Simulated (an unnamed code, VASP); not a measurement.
I in VASP and in the unnamed code

File INCAR:

```
SYSTEM = I
  ALGO = Normal
  EDIFF = 1E-7
  EDIFFG = -0.01
  ENCUT = 600
  GGA = PE
  IBRION = 2
  ISIF = 3
  ISMEAR = 0
  IVDW = 13
  LASPH = .True.
  LCHARG = .False.
  LREAL = .False.
  LWAVE = .False.
  NELM = 60
  NSW = 80
  PREC = Accurate
  SIGMA = 0.01
```

File KPOINTS:

```
k-points
0
Gamma
  6 6 2
  0 0 0
```

The input POSCAR:

```
I
1.0
    4.3531140000      0.0000000000      0.0000000000
    1.7177032210      3.9998871411      0.0000000000
    0.0000000000      0.0000000000      9.7934400000
I
4
Direct
    0.8507000000      0.1493000000      0.8844000000
    0.3507000000      0.6493000000      0.6156000000
    0.1493000000      0.8507000000      0.1156000000
    0.6493000000      0.3507000000      0.3844000000
```

Input for the unnamed code:

```yaml
crystal:
  lattice:
    a: 4.353114
    b: 4.353114
    c: 9.79344
    alpha: 90.0
    beta: 90.0
    gamma: 66.75948
  atoms:
    - { symbol: I, position: [0.8507, 0.1493, 0.8844] }
    - { symbol: I, position: [0.3507, 0.6493, 0.6156] }
    - { symbol: I, position: [0.1493, 0.8507, 0.1156] }
    - { symbol: I, position: [0.6493, 0.3507, 0.3844] }
kpoints:
  mp_grid:
    grid: [6, 6, 2]
hamiltonian:
  xc: pbe
  dispersion: d4
scf:
  occupations:
    method: fixed
relax:
  cell: {}
```

Alike in both runs: task relaxation of cell and atoms; functional PBE; dispersion D4; k mesh 6 × 6 × 2; no spin polarisation.

```csv
,VASP,unnamed code
version,VASP 6.6.1,unnamed code
potentials or method,"VASP PAW PBE potentials, release 64 (I), cutoff 600 eV","plane waves, PAW"
occupations,"gaussian, width 0.01 eV",fixed
valence electrons in the cell,28,68
```

|  | VASP | unnamed code | unnamed code less VASP |
| --- | --- | --- | --- |
| relaxed volume (Å³/atom) | 39.50 | 39.40 | -0.099 |
| relaxed length of the cell vector where the two differ most in proportion (Å) | 9.665 | 9.648 | -0.0171 |

VASP's potentials hold 28 valence electrons a cell and the unnamed code's 68, so a difference there can come from the potentials and not from the codes.

Spin-orbit coupling is off throughout.

Cost of the runs:

- unnamed code: 65 s of wall time on 1 thread of an Arm Neoverse V2.

Each run was timed once on a shared host, so it is rough. The unnamed code's time covers its whole relaxation, of 8 steps. The unnamed code was a development build. These times show the scale of the cost.
